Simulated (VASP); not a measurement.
# CsHS (P4/nmm) in VASP: a series of runs, part 2 of 2

VASP 6.6.1.

### Step 4. Single point, PBEsol

This run uses another cell than the first one, of 25.21 Å³/atom.

Contents of INCAR:

```
SYSTEM = CsHS
PREC     = Accurate       ! precision mode
ENCUT    = 500            ! plane-wave cutoff, eV
EDIFF    = 1E-6           ! SCF threshold, eV
ISMEAR   = 0              ! smearing method
SIGMA    = 0.1            ! smearing width, eV
LREAL    = .False.        ! projectors in reciprocal space
LASPH    = .True.         ! aspherical terms in the spheres
NELM     = 120            ! most SCF steps
ALGO     = Normal         ! electronic algorithm
ISIF     = 2              ! what is computed and relaxed
LWAVE    = .False.        ! write WAVECAR
LCHARG   = .False.        ! write CHGCAR
GGA      = PS             ! functional
NBANDS   = 25             ! bands
GGA_COMPAT= .False.
```

Contents of KPOINTS:

```
Automatic mesh
0
Gamma
  4 4 4
  0 0 0
```

Contents of POSCAR:

```
CsHS
1.0
    6.2679661621      0.0000000000      0.0000000000
    0.0000000000      6.2679661621      0.0000000000
    0.0000000000      0.0000000000      3.8503585462
Cs H S
2 2 2
Direct
    0.0000000000      0.0000000000      0.0000000000
    0.5000000000      0.5000000000      0.0000000000
    0.5000000000      0.0000000000      0.8280927701
    0.0000000000      0.5000000000      0.1719072299
    0.5000000000      0.0000000000      0.4746736239
    0.0000000000      0.5000000000      0.5253263761
```

Potentials or basis: VASP PAW PBE potentials, release 64 (Cs_sv, H, S).

The run is started by

```bash
$ cat potpaw_PBE.64/Cs_sv/POTCAR potpaw_PBE.64/H/POTCAR potpaw_PBE.64/S/POTCAR > POTCAR
$ mpirun -np 1 vasp_std > vasp.out
```

OUTCAR:

```text
SYSTEM = CsHS
   PREC = Accurate
   ENCUT = 500
   EDIFF = 1E-6
   ISMEAR = 0
   LREAL = .False.
   LASPH = .True.
   NELM = 120
   ISIF = 2
   GGA = PS

 ion  position               nearest neighbor table
   1  0.000  0.000  0.000-
   2  0.500  0.500  0.000-
   3  0.500  0.000  0.828-   5 1.36
   4  0.000  0.500  0.172-   6 1.36
   5  0.500  0.000  0.475-   3 1.36
   6  0.000  0.500  0.525-   4 1.36

  LATTYP: Found a simple tetragonal cell.
 ALAT       =     6.2679661621
 C/A-ratio  =     0.6142915336

  Lattice vectors:

 A1 = (   6.2679661621,   0.0000000000,   0.0000000000)
 A2 = (   0.0000000000,   6.2679661621,   0.0000000000)
 A3 = (   0.0000000000,   0.0000000000,   3.8503585462)

Analysis of symmetry for initial positions (statically):
=====================================================================
 Subroutine PRICEL returns:
 Original cell was already a primitive cell.

 Routine SETGRP: Setting up the symmetry group for a
 simple tetragonal supercell.

 Subroutine GETGRP returns: Found 16 space group operations
 (whereof  8 operations were pure point group operations)
 out of a pool of 16 trial point group operations.

The static configuration has the point symmetry D_2d.
 The point group associated with its full space group is D_4h.

Analysis of symmetry for dynamics (positions and initial velocities):
=====================================================================
 Subroutine PRICEL returns:
 Original cell was already a primitive cell.

 Routine SETGRP: Setting up the symmetry group for a
 simple tetragonal supercell.

 Subroutine GETGRP returns: Found 16 space group operations
 (whereof  8 operations were pure point group operations)
 out of a pool of 16 trial point group operations.

The dynamic configuration has the point symmetry D_2d.
 The point group associated with its full space group is D_4h.

 Subroutine INISYM returns: Found 16 space group operations
 (whereof  8 operations are pure point group operations),
 and found     1 'primitive' translations

----------------------------------------------------------------------------------------

                                     Primitive cell

  volume of cell :     151.2706

  direct lattice vectors                    reciprocal lattice vectors
     6.267966162  0.000000000  0.000000000     0.159541385  0.000000000  0.000000000
     0.000000000  6.267966162  0.000000000     0.000000000  0.159541385  0.000000000
     0.000000000  0.000000000  3.850358546     0.000000000  0.000000000  0.259716073

  length of vectors
     6.267966162  6.267966162  3.850358546     0.159541385  0.159541385  0.259716073

  position of ions in fractional coordinates (direct lattice)
     0.000000000  0.000000000  0.000000000
     0.500000000  0.500000000  0.000000000
     0.500000000  0.000000000  0.828092770
     0.000000000  0.500000000  0.171907230
     0.500000000  0.000000000  0.474673624
     0.000000000  0.500000000  0.525326376

  ion indices of the primitive-cell ions
   primitive index   ion index
                 1           1
                 2           2
                 3           3
[... 27 lines left out ...]

 Found     18 irreducible k-points:

 Following reciprocal coordinates:
            Coordinates               Weight
  0.000000  0.000000  0.000000      1.000000
  0.250000  0.000000  0.000000      4.000000
  0.500000  0.000000  0.000000      2.000000
  0.250000  0.250000  0.000000      4.000000
  0.500000  0.250000  0.000000      4.000000
  0.500000  0.500000  0.000000      1.000000
[... 10 lines left out ...]
  0.500000  0.250000  0.500000      4.000000
  0.500000  0.500000  0.500000      1.000000
   k-points           NKPTS =     18   k-points in BZ     NKDIM =     18   number of bands    NBANDS=     25
   number of dos      NEDOS =    301   number of ions     NIONS =      6
   total plane-waves  NPLWV =  64512
   dimension x,y,z NGX =    48 NGY =   48 NGZ =   28
   dimension x,y,z NGXF=    96 NGYF=   96 NGZF=   56
   ions per type =               2   2   2
   NGX,Y,Z   is equivalent  to a cutoff of  12.73, 12.73, 12.09 a.u.
   NGXF,Y,Z  is equivalent  to a cutoff of  25.46, 25.46, 24.18 a.u.
 SYSTEM =  CsHS
   PREC   = accura    normal or accurate (medium, high low for compatibility)
   ISTART =      0    job   : 0-new  1-cont  2-samecut
   ICHARG =      2    charge: 1-file 2-atom 10-const
   ISPIN  =      1    spin polarized calculation?
   LNONCOLLINEAR =      F non collinear calculations
   LSORBIT =      F    spin-orbit coupling
   LASPH  =      T    aspherical Exc in radial PAW
   ENCUT  =  500.0 eV  36.75 Ry    6.06 a.u.  11.43 11.43  7.02*2*pi/ulx,y,z
   NELM   =    120;   NELMIN=  2; NELMDL= -5     # of ELM steps
   EDIFF  = 0.1E-05   stopping-criterion for ELM
   LREAL  =      F    real-space projection
   EDIFFG = 0.1E-04   stopping-criterion for IOM
   NSW    =      0    number of steps for IOM
   IBRION =     -1    ionic relax: 0-MD 1-quasi-New 2-CG
   NFREE  =      0    steps in history (QN), initial steepest desc. (CG)
   ISIF   =      2    stress and relaxation
   ISYM   =      2    0-nonsym 1-usesym 2-fastsym
   POTIM  = 0.5000    time-step for ionic-motion
   TEBEG  =    0.0;   TEEND  =   0.0 temperature during run
   PSTRESS=    0.0 pullay stress
   NELECT =      32.0000    total number of electrons
   NUPDOWN=      -1.0000    fix difference up-down
   EMIN   =  10.00;   EMAX   =-10.00  energy-range for DOS
   EFERMI =   0.00;   METHOD = LEGACY
   ISMEAR =     0;   SIGMA  =   0.10  broadening in eV -4-tet -1-fermi 0-gaus
   EFERMI_NEDOS =   21; number of points for ismear=-14 and -15
   IALGO  =     38    algorithm
   IMIX   =      4    mixing-type and parameters
     AMIX     =   0.40;   BMIX     =  1.00
     AMIX_MAG =   1.60;   BMIX_MAG =  1.00
  volume/ion in A,a.u.               =      25.21       170.14
  Fermi-wavevector in a.u.,A,eV,Ry     =   0.975454  1.843340 12.946079  0.951510
  Thomas-Fermi vector in A             =   2.105994
   LORBIT       =      0    0 simple, 1 ext, 2 COOP (PROOUT), +10 PAW based schemes
   GGA     = PS    functional components
   LHFCALC =     F    Hartree Fock is set to
   AEXX    =    0.0000 exact exchange contribution
   IVDW    =     0    specifies the selected vdW correction
   LEPSILON=     F    determine dielectric tensor
   LRPA    =     F    only Hartree local field effects (RPA)
 non-spin polarized calculation
 Gauss-broadening in eV      SIGMA  =   0.10
  energy-cutoff  :      500.00
  volume of cell :      151.27
 maximum number of plane-waves:      3866
 NGX is ok and might be reduce to    48
   NGX = 23   NGY = 23   NGZ = 15

 number of electron      32.0000001 magnetization

 Free energy of the ion-electron system (eV)
  ---------------------------------------------------
  ext. energy  EPLUGINS =         0.00000000
  ---------------------------------------------------
  free energy    TOTEN  =       -21.97969383 eV

  energy without entropy =      -21.97969383  energy(sigma->0) =      -21.97969383

 E-fermi :   1.2872     XC(G=0):  -8.4868

 val. band max:        0.8330752822   @ k =   0.5000   0.5000   0.5000
 cond. band min:       3.5097887257   @ k =   0.0000   0.0000   0.0000
 fundamental gap:      2.6767134434
 Fermi energy:         1.2871801048

 k-point     1 :       0.0000    0.0000    0.0000
  band No.  band energies     occupation
      1     -19.8110      2.00000
      2     -19.7359      2.00000
      3     -10.9030      2.00000
      4     -10.8470      2.00000
      5      -6.9834      2.00000
      6      -6.9834      2.00000
[... 493 lines left out ...]
     24       6.5741      0.00000
     25      10.7315      0.00000

------------------------ aborting loop because EDIFF is reached ----------------------------------------

  FORCE on cell =-STRESS in cart. coord.  units (eV):
  Direction    XX          YY          ZZ          XY          YZ          ZX
  --------------------------------------------------------------------------------------
  -------------------------------------------------------------------------------------
  Total       -0.0087729     -0.0087729     -0.1610932      0.0000000     -0.0000000      0.0000000
  in kB       -0.0929177     -0.0929177     -1.7062137      0.0000000     -0.0000000      0.0000000
  external PRESSURE =      -0.6306830 kB  Pullay stress =       0.0000000 kB

 VOLUME and BASIS-vectors are now :
 -----------------------------------------------------------------------------
  energy-cutoff  :      500.00
  volume of cell :      151.27
      direct lattice vectors                 reciprocal lattice vectors
     6.267966162  0.000000000  0.000000000     0.159541385  0.000000000  0.000000000
     0.000000000  6.267966162  0.000000000     0.000000000  0.159541385  0.000000000
     0.000000000  0.000000000  3.850358546     0.000000000  0.000000000  0.259716073

 POSITION                                       TOTAL-FORCE (eV/Angst)
 -----------------------------------------------------------------------------------
      0.00000      0.00000      0.00000        -0.000000     -0.000000      0.000000
      3.13398      3.13398      0.00000        -0.000000      0.000000      0.000000
      3.13398      0.00000      3.18845         0.000000     -0.000000     -0.062660
      0.00000      3.13398      0.66190        -0.000000     -0.000000      0.062660
      3.13398      0.00000      1.82766        -0.000000      0.000000      0.064452
      0.00000      3.13398      2.02269        -0.000000     -0.000000     -0.064452
 -----------------------------------------------------------------------------------
    total drift:                                0.000000      0.000000     -0.000000

  FREE ENERGIE OF THE ION-ELECTRON SYSTEM (eV)
  ---------------------------------------------------
  free  energy   TOTEN  =       -21.9796938349 eV

  energy  without entropy=      -21.9796938349  energy(sigma->0) =      -21.97969383
```

Run time: 37 s. Hardware: 1 thread of Intel Xeon 8481C, shared host; peak memory 0.26 GiB.

Results:

| Property | Result |
| --- | --- |
| Free energy | -21.9797 eV |
| Pressure | -0.1 GPa |
| Largest force | 0.064 eV/Å |
| Band gap on the k mesh | 2.68 eV (least direct gap 2.80 eV) |

Forces on the atoms (eV/Å):
```
Cs   0.000  0.000  0.000
Cs   0.000  0.000  0.000
H    0.000  0.000 -0.063
H    0.000  0.000  0.063
S    0.000  0.000  0.064
S    0.000  0.000 -0.064
```

Caveat: the PAW data sets were made with another functional, which shifts forces and pressure a little; spin-orbit coupling is left out, which moves the levels of the heavy elements. A k mesh can miss the band edges.

### Step 5. Overview

```tsv
cell	k mesh	gap on the mesh (eV)	pressure (GPa)	largest force (eV/Å)
a = 6.217, b = 6.217, c = 4.180 Å, 6 atoms, atomic positions A	4 × 4 × 2	2.58	0.0	0.07
a = 4.651, b = 4.651, c = 7.756 Å, 6 atoms, atomic positions B	4 × 4 × 4	none	8.4	2.90
a = 6.268, b = 6.268, c = 3.850 Å, 6 atoms, atomic positions C	4 × 4 × 4	2.68	-0.1	0.06
```

Alike in all rows: task single point; level PBEsol; potentials or basis VASP PAW PBE potentials, release 64 (Cs_sv, H, S); no spin polarisation; cutoff (eV) 500; smearing gaussian 0.1 eV.

Caveats: some runs use coarse meshes; the PAW data sets were made with another functional, which shifts forces and pressure a little; spin-orbit coupling is left out, which moves the levels of the heavy elements; the cell stands under pressure (at least some runs); semilocal functionals underestimate gaps, and a narrow one can read as zero (at least some runs).

Total energies depend on the potentials used, so only differences within one code and one set of settings carry meaning.

The gap in the log of VASP goes by the Fermi energy; the results here count the filled bands.